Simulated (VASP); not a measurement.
# LiHf3Si (Pm-3m) in VASP: notebook

The runs below take LiHf3Si through single point, with PBE.

All numbers are computed with VASP 6.6.1; they aren't measurements. Logs are shortened: lines on timing, memory, paths and dates and some standing lists are left out, and cuts for length are marked.

## (1) The cell of the first run

The structure is cubic, space group Pm-3m (No. 221). The conventional cell has a = 4.946 Å, b = 4.946 Å, c = 4.946 Å, α = 90.00°, β = 90.00°, γ = 90.00°. Within 4.6 Å of Li (site symmetry m-3m) lie 12 Hf at 3.50 Å and 8 Si at 4.28 Å. Hf (site symmetry 4/mmm) has 2 Si at 2.47 Å within 3.3 Å. Si (site symmetry m-3m) has 6 Hf at 2.47 Å within 3.3 Å.

## (2) Single point, PBE

INCAR

```
SYSTEM = LiHf3Si
PREC = Accurate
ENCUT = 750
EDIFF = 1E-6
ISMEAR = 0
SIGMA = 0.1
LREAL = .FALSE.
LASPH = .TRUE.
NELM = 120
ALGO = Normal
ISIF = 2
LWAVE = .FALSE.
LCHARG = .FALSE.
GGA = PE
NBANDS = 26
GGA_COMPAT = .FALSE.
```

KPOINTS

```
Automatic mesh
0
G
  4 4 4
  0 0 0
```

POSCAR

```
LiHf3Si
1.0
    4.9463578861      0.0000000000      0.0000000000
    0.0000000000      4.9463578861      0.0000000000
    0.0000000000      0.0000000000      4.9463578861
Li Hf Si
1 3 1
Direct
    0.0000000000      0.0000000000      0.0000000000
    0.0000000000      0.5000000000      0.5000000000
    0.5000000000      0.0000000000      0.5000000000
    0.5000000000      0.5000000000      0.0000000000
    0.5000000000      0.5000000000      0.5000000000
```

Potentials or basis: VASP PAW PBE potentials, release 64 (Li_sv, Hf_pv, Si).

Launch:

```sh
> cat potpaw_PBE.64/Li_sv/POTCAR potpaw_PBE.64/Hf_pv/POTCAR potpaw_PBE.64/Si/POTCAR > POTCAR
> mpirun -np 1 vasp_std > vasp.out
```

OUTCAR:

```text
SYSTEM = LiHf3Si
   PREC = Accurate
   ENCUT = 750
   EDIFF = 1E-6
   ISMEAR = 0
   LREAL = .FALSE.
   LASPH = .TRUE.
   NELM = 120
   ISIF = 2
   GGA = PE

 ion  position               nearest neighbor table
   1  0.000  0.000  0.000-
   2  0.000  0.500  0.500-   5 2.47   5 2.47   3 3.50   4 3.50   3 3.50   3 3.50   4 3.50   4 3.50
                             4 3.50   3 3.50
   3  0.500  0.000  0.500-   5 2.47   5 2.47   2 3.50   4 3.50   2 3.50   4 3.50   4 3.50   4 3.50
                             2 3.50   2 3.50
   4  0.500  0.500  0.000-   5 2.47   5 2.47   2 3.50   2 3.50   3 3.50   3 3.50   3 3.50   3 3.50
                             2 3.50   2 3.50
   5  0.500  0.500  0.500-   2 2.47   3 2.47   4 2.47   4 2.47   3 2.47   2 2.47

  LATTYP: Found a simple cubic cell.
 ALAT       =     4.9463578861

  Lattice vectors:

 A1 = (   4.9463578861,   0.0000000000,   0.0000000000)
 A2 = (   0.0000000000,   4.9463578861,   0.0000000000)
 A3 = (   0.0000000000,   0.0000000000,   4.9463578861)

Analysis of symmetry for initial positions (statically):
=====================================================================
 Subroutine PRICEL returns:
 Original cell was already a primitive cell.

 Routine SETGRP: Setting up the symmetry group for a
 simple cubic supercell.

 Subroutine GETGRP returns: Found 48 space group operations
 (whereof 48 operations were pure point group operations)
 out of a pool of 48 trial point group operations.

The static configuration has the point symmetry O_h .

Analysis of symmetry for dynamics (positions and initial velocities):
=====================================================================
 Subroutine PRICEL returns:
 Original cell was already a primitive cell.

 Routine SETGRP: Setting up the symmetry group for a
 simple cubic supercell.

 Subroutine GETGRP returns: Found 48 space group operations
 (whereof 48 operations were pure point group operations)
 out of a pool of 48 trial point group operations.

The dynamic configuration has the point symmetry O_h .

 Subroutine INISYM returns: Found 48 space group operations
 (whereof 48 operations are pure point group operations),
 and found     1 'primitive' translations

----------------------------------------------------------------------------------------

                                     Primitive cell

  volume of cell :     121.0198

  direct lattice vectors                    reciprocal lattice vectors
     4.946357886  0.000000000  0.000000000     0.202168954  0.000000000  0.000000000
     0.000000000  4.946357886  0.000000000     0.000000000  0.202168954  0.000000000
     0.000000000  0.000000000  4.946357886     0.000000000  0.000000000  0.202168954

  length of vectors
     4.946357886  4.946357886  4.946357886     0.202168954  0.202168954  0.202168954

  position of ions in fractional coordinates (direct lattice)
     0.000000000  0.000000000  0.000000000
     0.000000000  0.500000000  0.500000000
     0.500000000  0.000000000  0.500000000
     0.500000000  0.500000000  0.000000000
     0.500000000  0.500000000  0.500000000

  ion indices of the primitive-cell ions
   primitive index   ion index
                 1           1
                 2           2
                 3           3
                 4           4
                 5           5

----------------------------------------------------------------------------------------

 KPOINTS: Automatic mesh

Automatic generation of k-mesh.
 Grid dimensions read from file:
 generate k-points for:    4    4    4

 Generating k-lattice:

  Cartesian coordinates                     Fractional coordinates (reciprocal lattice)
     0.050542239  0.000000000  0.000000000     0.250000000  0.000000000  0.000000000
     0.000000000  0.050542239  0.000000000     0.000000000  0.250000000  0.000000000
     0.000000000  0.000000000  0.050542239     0.000000000  0.000000000  0.250000000

  Length of vectors
     0.050542239  0.050542239  0.050542239

  Shift w.r.t. Gamma in fractional coordinates (k-lattice)
     0.000000000  0.000000000  0.000000000

 Subroutine IBZKPT returns following result:
 ===========================================

 Found     10 irreducible k-points:

 Following reciprocal coordinates:
            Coordinates               Weight
  0.000000  0.000000  0.000000      1.000000
  0.250000  0.000000  0.000000      6.000000
  0.500000  0.000000  0.000000      3.000000
  0.250000  0.250000  0.000000     12.000000
  0.500000  0.250000  0.000000     12.000000
  0.500000  0.500000  0.000000      3.000000
  0.250000  0.250000  0.250000      8.000000
  0.500000  0.250000  0.250000     12.000000
  0.500000  0.500000  0.250000      6.000000
  0.500000  0.500000  0.500000      1.000000
   k-points           NKPTS =     10   k-points in BZ     NKDIM =     10   number of bands    NBANDS=     26
   number of dos      NEDOS =    301   number of ions     NIONS =      5
   total plane-waves  NPLWV = 110592
   dimension x,y,z NGX =    48 NGY =   48 NGZ =   48
   dimension x,y,z NGXF=    96 NGYF=   96 NGZF=   96
   ions per type =               1   3   1
   NGX,Y,Z   is equivalent  to a cutoff of  16.13, 16.13, 16.13 a.u.
   NGXF,Y,Z  is equivalent  to a cutoff of  32.27, 32.27, 32.27 a.u.
 SYSTEM =  LiHf3Si
   PREC   = accura    normal or accurate (medium, high low for compatibility)
   ISTART =      0    job   : 0-new  1-cont  2-samecut
   ICHARG =      2    charge: 1-file 2-atom 10-const
   ISPIN  =      1    spin polarized calculation?
   LNONCOLLINEAR =      F non collinear calculations
   LSORBIT =      F    spin-orbit coupling
   LASPH  =      T    aspherical Exc in radial PAW
   ENCUT  =  750.0 eV  55.12 Ry    7.42 a.u.  11.05 11.05 11.05*2*pi/ulx,y,z
   NELM   =    120;   NELMIN=  2; NELMDL= -5     # of ELM steps
   EDIFF  = 0.1E-05   stopping-criterion for ELM
   LREAL  =      F    real-space projection
[... 7 lines left out ...]
   TEBEG  =    0.0;   TEEND  =   0.0 temperature during run
   PSTRESS=    0.0 pullay stress
   NELECT =      37.0000    total number of electrons
   NUPDOWN=      -1.0000    fix difference up-down
   EMIN   =  10.00;   EMAX   =-10.00  energy-range for DOS
   EFERMI =   0.00;   METHOD = LEGACY
   ISMEAR =     0;   SIGMA  =   0.10  broadening in eV -4-tet -1-fermi 0-gaus
   EFERMI_NEDOS =   21; number of points for ismear=-14 and -15
   IALGO  =     38    algorithm
   IMIX   =      4    mixing-type and parameters
     AMIX     =   0.40;   BMIX     =  1.00
     AMIX_MAG =   1.60;   BMIX_MAG =  1.00
  volume/ion in A,a.u.               =      24.20       163.34
  Fermi-wavevector in a.u.,A,eV,Ry     =   1.102867  2.084117 16.548983  1.216316
  Thomas-Fermi vector in A             =   2.239317
   LORBIT       =      0    0 simple, 1 ext, 2 COOP (PROOUT), +10 PAW based schemes
   GGA     = PE    functional components
   LHFCALC =     F    Hartree Fock is set to
   AEXX    =    0.0000 exact exchange contribution
   IVDW    =     0    specifies the selected vdW correction
   LEPSILON=     F    determine dielectric tensor
   LRPA    =     F    only Hartree local field effects (RPA)
 non-spin polarized calculation
 Gauss-broadening in eV      SIGMA  =   0.10
  energy-cutoff  :      750.00
  volume of cell :      121.02
 maximum number of plane-waves:      5660
 NGX is ok and might be reduce to    48

 number of electron      36.9999993 magnetization

 Free energy of the ion-electron system (eV)
  ---------------------------------------------------
  ext. energy  EPLUGINS =         0.00000000
  ---------------------------------------------------
  free energy    TOTEN  =       -35.06182309 eV

  energy without entropy =      -35.04975472  energy(sigma->0) =      -35.05578890

 E-fermi :   3.0449     XC(G=0):  -9.6363

 val. band max:        2.8479310822   @ k =   0.5000   0.2500   0.2500
 cond. band min:       3.1241522353   @ k =   0.2500   0.2500   0.2500
 fundamental gap:      0.2762211531
 Fermi energy:         3.0448855997

 k-point     1 :       0.0000    0.0000    0.0000
  band No.  band energies     occupation
      1     -42.1737      2.00000
      2     -27.9990      2.00000
      3     -27.9990      2.00000
      4     -27.9990      2.00000
      5     -27.9035      2.00000
      6     -27.9035      2.00000
[... 18 lines left out ...]
     25       5.5051      0.00000
     26       7.1671      0.00000

 k-point     2 :       0.2500    0.0000    0.0000
  band No.  band energies     occupation
      1     -42.1737      2.00000
      2     -27.9831      2.00000
      3     -27.9831      2.00000
      4     -27.9747      2.00000
      5     -27.9085      2.00000
      6     -27.9085      2.00000
[... 18 lines left out ...]
     25       5.3561      0.00000
     26       6.5719      0.00000

 k-point     3 :       0.5000    0.0000    0.0000
  band No.  band energies     occupation
      1     -42.1737      2.00000
      2     -27.9612      2.00000
      3     -27.9612      2.00000
      4     -27.9361      2.00000
      5     -27.9187      2.00000
      6     -27.9187      2.00000
[... 18 lines left out ...]
     25       5.3336      0.00000
     26       5.3396      0.00000

 k-point     4 :       0.2500    0.2500    0.0000
  band No.  band energies     occupation
      1     -42.1737      2.00000
      2     -27.9925      2.00000
      3     -27.9669      2.00000
      4     -27.9456      2.00000
      5     -27.9321      2.00000
      6     -27.9111      2.00000
[... 18 lines left out ...]
     25       5.8507      0.00000
     26       6.1435      0.00000
[... 90 lines left out ...]
      1     -42.1737      2.00000
      2     -27.9992      2.00000
      3     -27.9811      2.00000
      4     -27.9735      2.00000
      5     -27.9409      2.00000
      6     -27.8918      2.00000
[... 18 lines left out ...]
     25       5.8178      0.00000
     26       6.0825      0.00000

 k-point     9 :       0.5000    0.5000    0.2500
  band No.  band energies     occupation
      1     -42.1737      2.00000
      2     -28.0145      2.00000
      3     -28.0010      2.00000
      4     -27.9771      2.00000
      5     -27.9771      2.00000
      6     -27.8624      2.00000
[... 18 lines left out ...]
     25       5.9803      0.00000
     26       6.2293      0.00000

 k-point    10 :       0.5000    0.5000    0.5000
  band No.  band energies     occupation
      1     -42.1736      2.00000
      2     -28.0554      2.00000
      3     -28.0010      2.00000
      4     -28.0010      2.00000
      5     -28.0010      2.00000
      6     -27.8388      2.00000
[... 18 lines left out ...]
     25       6.1482      0.00000
     26       6.1482      0.00000

------------------------ aborting loop because EDIFF is reached ----------------------------------------

  FORCE on cell =-STRESS in cart. coord.  units (eV):
  Direction    XX          YY          ZZ          XY          YZ          ZX
  --------------------------------------------------------------------------------------
  -------------------------------------------------------------------------------------
  Total        0.0415963      0.0415963      0.0415963     -0.0000000      0.0000000     -0.0000000
  in kB        0.5506914      0.5506914      0.5506914     -0.0000000      0.0000000     -0.0000000
  external PRESSURE =       0.5506914 kB  Pullay stress =       0.0000000 kB

 VOLUME and BASIS-vectors are now :
 -----------------------------------------------------------------------------
  energy-cutoff  :      750.00
  volume of cell :      121.02
      direct lattice vectors                 reciprocal lattice vectors
     4.946357886  0.000000000  0.000000000     0.202168954  0.000000000  0.000000000
     0.000000000  4.946357886  0.000000000     0.000000000  0.202168954  0.000000000
     0.000000000  0.000000000  4.946357886     0.000000000  0.000000000  0.202168954

 POSITION                                       TOTAL-FORCE (eV/Angst)
 -----------------------------------------------------------------------------------
      0.00000      0.00000      0.00000         0.000000      0.000000      0.000000
      0.00000      2.47318      2.47318         0.000000      0.000000      0.000000
      2.47318      0.00000      2.47318         0.000000      0.000000      0.000000
      2.47318      2.47318      0.00000         0.000000      0.000000      0.000000
      2.47318      2.47318      2.47318         0.000000      0.000000      0.000000
 -----------------------------------------------------------------------------------
    total drift:                                0.000000      0.000000     -0.000000

  FREE ENERGIE OF THE ION-ELECTRON SYSTEM (eV)
  ---------------------------------------------------
  free  energy   TOTEN  =       -35.0618230857 eV

  energy  without entropy=      -35.0497547190  energy(sigma->0) =      -35.05578890
```

Run time: 53 s. Hardware: 1 thread of Intel Xeon (Emerald Rapids), shared host; peak memory 0.33 GiB.

What came out:

```yaml
Free_energy: -35.0618 eV
Pressure: 0.1 GPa
Band_gap_on_the_k_mesh: zero (an odd number of electrons rules out a gap without spin polarisation)
```

Levels at points of the mesh, in eV from the Fermi level:
| k point | band 14 | band 15 | band 16 | band 17 | band 18 | band 19 | band 20 | band 21 | band 22 | band 23 |
| --- | --- | --- | --- | --- | --- | --- | --- | --- | --- | --- |
| (0.00, 0.00, 0.00) | -1.23 | -1.23 | -1.00 | -1.00 | -0.78 | -0.78 | -0.78 | 2.02 | 2.02 | 2.46 |
| (0.50, 0.00, 0.00) | -1.64 | -1.64 | -1.19 | -0.98 | -0.53 | -0.53 | 0.45 | 1.30 | 1.79 | 1.83 |
| (0.50, 0.50, 0.00) | -2.27 | -1.11 | -0.64 | -0.64 | 0.08 | 0.22 | 0.22 | 0.95 | 1.18 | 1.18 |
| (0.50, 0.50, 0.50) | -4.64 | -1.36 | 0.14 | 0.14 | 0.14 | 0.87 | 0.87 | 0.87 | 1.09 | 1.09 |

Caveat: spin-orbit coupling is left out, which moves the levels of the heavy elements.

(Part 1 of 2 ends here.)

The gap in the log of VASP goes by the Fermi energy; the results here count the filled bands.